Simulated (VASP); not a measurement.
# MnS (Fm-3m) in VASP: notebook

Runs on MnS. Level: PBE+U. Tasks: single point.

All numbers are computed with VASP 6.6.1; they aren't measurements. Logs are shortened: lines on timing, memory, paths and dates and some standing lists are left out, and cuts for length are marked.

## 1. The cell of the first run

It takes space group Fm-3m (No. 225, cubic). The conventional cell has a = 5.209 Å, b = 5.209 Å, c = 5.209 Å, α = 90.00°, β = 90.00°, γ = 90.00°. Mn (site symmetry m-3m) has 6 S at 2.60 Å within 3.4 Å. S (site symmetry m-3m) has 6 Mn at 2.60 Å within 3.4 Å.

## 2. Single point, PBE+U, collinear spin, ferromagnetic start

The input, INCAR:

```
SYSTEM = MnS
PREC = Accurate ; ENCUT = 500
EDIFF = 1E-6 ; ISMEAR = -1
SIGMA = 0.1 ; LREAL = .FALSE.
LASPH = .TRUE. ; NELM = 200
ALGO = Normal ; ISIF = 2
LWAVE = .FALSE. ; LCHARG = .FALSE.
ISPIN = 2 ; MAGMOM = 5.2 0
LORBIT = 11 ; LMAXMIX = 4
LDAU = .TRUE. ; LDAUTYPE = 2
LDAUL = 2 -1 ; LDAUU = 4 0
LDAUJ = 0 0 ; LDAUPRINT = 1
GGA = PE ; NBANDS = 20
GGA_COMPAT = .FALSE.
```

The input, KPOINTS:

```
Automatic mesh
0
G
  7 7 7
  0 0 0
```

The input, POSCAR:

```
MnS
1.0
    0.0000000000      2.6045000000      2.6045000000
    2.6045000000      0.0000000000      2.6045000000
    2.6045000000      2.6045000000      0.0000000000
Mn S
1 1
Direct
    0.0000000000      0.0000000000      0.0000000000
    0.5000000000      0.5000000000      0.5000000000
```

Potentials or basis: VASP PAW PBE potentials, release 64 (Mn_pv, S).

Run with:

```console
$ cat potpaw_PBE.64/Mn_pv/POTCAR potpaw_PBE.64/S/POTCAR > POTCAR
$ mpirun -np 1 vasp_std > vasp.out
```

OUTCAR:

```text
SYSTEM = MnS
   PREC = Accurate
   ENCUT = 500
   EDIFF = 1E-6
   ISMEAR = -1
   LREAL = .FALSE.
   LASPH = .TRUE.
   NELM = 200
   ISIF = 2
   ISPIN = 2
   LORBIT = 11
   GGA = PE

 ion  position               nearest neighbor table
   1  0.000  0.000  0.000-   2 2.60   2 2.60   2 2.60   2 2.60   2 2.60   2 2.60
   2  0.500  0.500  0.500-   1 2.60   1 2.60   1 2.60   1 2.60   1 2.60   1 2.60

  LATTYP: Found a face centered cubic cell.
 ALAT       =     5.2090000000

  Lattice vectors:

 A1 = (   0.0000000000,   2.6045000000,   2.6045000000)
 A2 = (   2.6045000000,   0.0000000000,   2.6045000000)
 A3 = (   2.6045000000,   2.6045000000,   0.0000000000)

Analysis of symmetry for initial positions (statically):
=====================================================================
 Subroutine PRICEL returns:
 Original cell was already a primitive cell.

 Routine SETGRP: Setting up the symmetry group for a
 face centered cubic supercell.

 Subroutine GETGRP returns: Found 48 space group operations
 (whereof 48 operations were pure point group operations)
 out of a pool of 48 trial point group operations.

The static configuration has the point symmetry O_h .

Analysis of symmetry for dynamics (positions and initial velocities):
=====================================================================
 Subroutine PRICEL returns:
 Original cell was already a primitive cell.

 Routine SETGRP: Setting up the symmetry group for a
 face centered cubic supercell.

 Subroutine GETGRP returns: Found 48 space group operations
 (whereof 48 operations were pure point group operations)
 out of a pool of 48 trial point group operations.

The dynamic configuration has the point symmetry O_h .

Analysis of structural, dynamic, and magnetic symmetry:
=====================================================================
 Subroutine PRICEL returns:
 Original cell was already a primitive cell.

 Routine SETGRP: Setting up the symmetry group for a
 face centered cubic supercell.

 Subroutine GETGRP returns: Found 48 space group operations
 (whereof 48 operations were pure point group operations)
 out of a pool of 48 trial point group operations.

The overall configuration has the point symmetry O_h .

 Subroutine INISYM returns: Found 48 space group operations
 (whereof 48 operations are pure point group operations),
 and found     1 'primitive' translations

----------------------------------------------------------------------------------------

                                     Primitive cell

  volume of cell :      35.3348

  direct lattice vectors                    reciprocal lattice vectors
     0.000000000  2.604500000  2.604500000    -0.191975427  0.191975427  0.191975427
     2.604500000  0.000000000  2.604500000     0.191975427 -0.191975427  0.191975427
     2.604500000  2.604500000  0.000000000     0.191975427  0.191975427 -0.191975427

  length of vectors
     3.683319223  3.683319223  3.683319223     0.332511194  0.332511194  0.332511194

  position of ions in fractional coordinates (direct lattice)
     0.000000000  0.000000000  0.000000000
     0.500000000  0.500000000  0.500000000

  ion indices of the primitive-cell ions
   primitive index   ion index
                 1           1
                 2           2

----------------------------------------------------------------------------------------

 KPOINTS: Automatic mesh

Automatic generation of k-mesh.
 Grid dimensions read from file:
[... 66 lines left out ...]
   ISIF   =      2    stress and relaxation
   ISYM   =      2    0-nonsym 1-usesym 2-fastsym
   POTIM  = 0.5000    time-step for ionic-motion
   TEBEG  =    0.0;   TEEND  =   0.0 temperature during run
   PSTRESS=    0.0 pullay stress
   NELECT =      19.0000    total number of electrons
   NUPDOWN=      -1.0000    fix difference up-down
   EMIN   =  10.00;   EMAX   =-10.00  energy-range for DOS
   EFERMI =   0.00;   METHOD = LEGACY
   ISMEAR =    -1;   SIGMA  =   0.10  broadening in eV -4-tet -1-fermi 0-gaus
   EFERMI_NEDOS =   21; number of points for ismear=-14 and -15
   IALGO  =     38    algorithm
   IMIX   =      4    mixing-type and parameters
     AMIX     =   0.40;   BMIX     =  1.00
     AMIX_MAG =   1.60;   BMIX_MAG =  1.00
  volume/ion in A,a.u.               =      17.67       119.23
  Fermi-wavevector in a.u.,A,eV,Ry     =   1.331246  2.515690 24.112464  1.772216
  Thomas-Fermi vector in A             =   2.460272
   LORBIT       =     11    0 simple, 1 ext, 2 COOP (PROOUT), +10 PAW based schemes
 LDA+U is selected, type is set to LDAUTYPE =  2
   angular momentum for each species LDAUL =     2   -1
   U (eV)           for each species LDAUU =   4.0  0.0
   J (eV)           for each species LDAUJ =   0.0  0.0
   GGA     = PE    functional components
   LHFCALC =     F    Hartree Fock is set to
   AEXX    =    0.0000 exact exchange contribution
   IVDW    =     0    specifies the selected vdW correction
   LEPSILON=     F    determine dielectric tensor
   LRPA    =     F    only Hartree local field effects (RPA)
 spin polarized calculation
  energy-cutoff  :      500.00
  volume of cell :       35.33
 maximum number of plane-waves:       911
   NGX = 13   NGY = 13   NGZ = 13

atom =   1  type =  1  l = 2

 onsite density matrix

spin component  1

  0.9337  0.0000  0.0000  0.0000 -0.0000
  0.0000  0.9337 -0.0000 -0.0000  0.0000
  0.0000 -0.0000  0.9556 -0.0000  0.0000
  0.0000 -0.0000 -0.0000  0.9337  0.0000
 -0.0000  0.0000  0.0000  0.0000  0.9556

spin component  2

  0.0151 -0.0000 -0.0000 -0.0000  0.0000
 -0.0000  0.0151 -0.0000 -0.0000  0.0000
 -0.0000 -0.0000  0.0761  0.0000 -0.0000
 -0.0000 -0.0000  0.0000  0.0151  0.0000
  0.0000  0.0000 -0.0000  0.0000  0.0761

 occupancies and eigenvectors

  o =  0.0151  v =  0.0000  0.0000  0.0000  0.0000  0.0000  0.0022  1.0000 -0.0000  0.0035 -0.0000      0.0000  0.0000  0.0000  0.0000  0.0000  0.0000  0.0000  0.0000  0.0000  0.0000
  o =  0.0151  v =  0.0000  0.0000  0.0000  0.0000  0.0000  0.0013 -0.0035  0.0000  1.0000  0.0000      0.0000  0.0000  0.0000  0.0000  0.0000  0.0000  0.0000  0.0000  0.0000  0.0000
  o =  0.0151  v =  0.0000  0.0000  0.0000  0.0000  0.0000  1.0000 -0.0022  0.0000 -0.0013 -0.0000      0.0000  0.0000  0.0000  0.0000  0.0000  0.0000  0.0000  0.0000  0.0000  0.0000
  o =  0.0761  v =  0.0000  0.0000  0.0000  0.0000  0.0000  0.0000  0.0000 -0.9989  0.0000 -0.0475      0.0000  0.0000  0.0000  0.0000  0.0000  0.0000  0.0000  0.0000  0.0000  0.0000
  o =  0.0761  v =  0.0000  0.0000  0.0000  0.0000  0.0000 -0.0000 -0.0000  0.0475  0.0000 -0.9989      0.0000  0.0000  0.0000  0.0000  0.0000  0.0000  0.0000  0.0000  0.0000  0.0000
  o =  0.9337  v =  0.0000  0.0913 -0.0000  0.9958 -0.0000  0.0000  0.0000  0.0000  0.0000  0.0000      0.0000  0.0000  0.0000  0.0000  0.0000  0.0000  0.0000  0.0000  0.0000  0.0000
  o =  0.9337  v =  0.0000 -0.9958  0.0000  0.0913  0.0000  0.0000  0.0000  0.0000  0.0000  0.0000      0.0000  0.0000  0.0000  0.0000  0.0000  0.0000  0.0000  0.0000  0.0000  0.0000
  o =  0.9337  v =  1.0000  0.0000  0.0000  0.0000  0.0000  0.0000  0.0000  0.0000  0.0000  0.0000      0.0000  0.0000  0.0000  0.0000  0.0000  0.0000  0.0000  0.0000  0.0000  0.0000
  o =  0.9556  v =  0.0000 -0.0000 -0.9965 -0.0000  0.0830  0.0000  0.0000  0.0000  0.0000  0.0000      0.0000  0.0000  0.0000  0.0000  0.0000  0.0000  0.0000  0.0000  0.0000  0.0000
  o =  0.9556  v =  0.0000 -0.0000 -0.0830 -0.0000 -0.9965  0.0000  0.0000  0.0000  0.0000  0.0000      0.0000  0.0000  0.0000  0.0000  0.0000  0.0000  0.0000  0.0000  0.0000  0.0000

 number of electron      18.9999989 magnetization       4.9971009

 Free energy of the ion-electron system (eV)
  ---------------------------------------------------
  ext. energy  EPLUGINS =         0.00000000
  ---------------------------------------------------
  free energy    TOTEN  =       -12.94491106 eV

  energy without entropy =      -12.94355541  energy(sigma->0) =      -12.94423323

 E-fermi :   6.8072     XC(G=0): -10.5995

 val. band max:        6.3731733544   @ k =  -0.2857   0.1429   0.0000
 cond. band min:       7.0503618434   @ k =   0.4286   0.4286   0.0000
 fundamental gap:      0.6771884890
 Fermi energy:         6.8071851874

 spin component 1

 k-point     1 :       0.0000    0.0000    0.0000
  band No.  band energies     occupation
      1     -44.2677      1.00000
      2     -44.2677      1.00000
      3     -44.2677      1.00000
      4      -7.7370      1.00000
      5       1.5143      1.00000
      6       1.5143      1.00000
[... 436 lines left out ...]
      6       0.8671      1.00000
[... 12 lines left out ...]
     19      22.1225      0.00000
     20      23.2821      0.00000
 Fermi energy:         6.8071851874

 spin component 2

 k-point     1 :       0.0000    0.0000    0.0000
  band No.  band energies     occupation
      1     -39.3743      1.00000
      2     -39.3743      1.00000
      3     -39.3743      1.00000
      4      -7.4588      1.00000
      5       5.1779      1.00000
      6       5.1779      1.00000
[... 449 lines left out ...]
     19      22.7678      0.00000
     20      24.3045      0.00000

------------------------ aborting loop because EDIFF is reached ----------------------------------------

  FORCE on cell =-STRESS in cart. coord.  units (eV):
  Direction    XX          YY          ZZ          XY          YZ          ZX
  --------------------------------------------------------------------------------------
  -------------------------------------------------------------------------------------
  Total        0.9254848      0.9254848      0.9254848      0.0000000     -0.0000000      0.0000000
  in kB       41.9639906     41.9639906     41.9639906      0.0000000     -0.0000000      0.0000000
  external PRESSURE =      41.9639906 kB  Pullay stress =       0.0000000 kB

 VOLUME and BASIS-vectors are now :
 -----------------------------------------------------------------------------
  energy-cutoff  :      500.00
  volume of cell :       35.33
      direct lattice vectors                 reciprocal lattice vectors
     0.000000000  2.604500000  2.604500000    -0.191975427  0.191975427  0.191975427
     2.604500000  0.000000000  2.604500000     0.191975427 -0.191975427  0.191975427
     2.604500000  2.604500000  0.000000000     0.191975427  0.191975427 -0.191975427

 POSITION                                       TOTAL-FORCE (eV/Angst)
 -----------------------------------------------------------------------------------
      0.00000      0.00000      0.00000         0.000000      0.000000      0.000000
      2.60450      2.60450      2.60450        -0.000000     -0.000000     -0.000000
 -----------------------------------------------------------------------------------
    total drift:                               -0.000000      0.000000      0.000000

  FREE ENERGIE OF THE ION-ELECTRON SYSTEM (eV)
  ---------------------------------------------------
  free  energy   TOTEN  =       -12.9449110582 eV

  energy  without entropy=      -12.9435554070  energy(sigma->0) =      -12.94423323

 total charge

# of ion       s       p       d       tot
------------------------------------------
    1        0.219   6.171   4.892  11.282
    2        1.321   2.465   0.000   3.786
--------------------------------------------------
tot          1.539   8.637   4.892  15.068

 magnetization (x)

# of ion       s       p       d       tot
------------------------------------------
    1        0.048   0.038   4.506   4.592
    2        0.021   0.065   0.000   0.086
--------------------------------------------------
tot          0.069   0.103   4.506   4.678
```

It used 44 s of CPU time on 1 thread of Intel(R) Xeon(R) Processor (Emerald Rapids), with other jobs on the host.

What came out:

- Free energy: -12.9449 eV
- Pressure: 4.2 GPa
- Band gap on the k mesh: 0.68 eV (least direct gap 2.66 eV)
- Net moment: 5.00 μB per cell
- Site moments: Mn +4.59; S +0.09 μB
- Valence electrons inside the program's atomic spheres: Mn 11.28; S 3.79

Levels at points of the mesh, in eV from the valence-band top:
Spin up:
```csv
k point,band 9,band 10,band 11,band 12,band 13,band 14,band 15,band 16
"(0.00, 0.00, 0.00)",-4.84,-1.38,-1.38,-1.38,2.06,8.59,8.59,8.59
```
Spin down:
```csv
k point,band 5,band 6,band 7,band 8,band 9,band 10
"(0.00, 0.00, 0.00)",-1.20,-1.20,-1.20,2.12,2.12,2.12
```

Eigenvalues of the final occupation matrices:
```
    site  spin  trace               eigenvalues
site 1 d     1   4.71  0.93 0.93 0.93 0.96 0.96
site 1 d     2   0.20  0.02 0.02 0.02 0.08 0.08
```

Caveat: the cell stands under pressure; an odd mesh through Γ misses points on the zone boundary, where band edges can lie; a cell with one magnetic atom can't hold antiferromagnetic order, which such compounds often take. The state reached can hang on the start; a lower one may exist.

(Part 1 of 2 ends here.)

The gap in the log of VASP goes by the Fermi energy; the results here count the filled bands.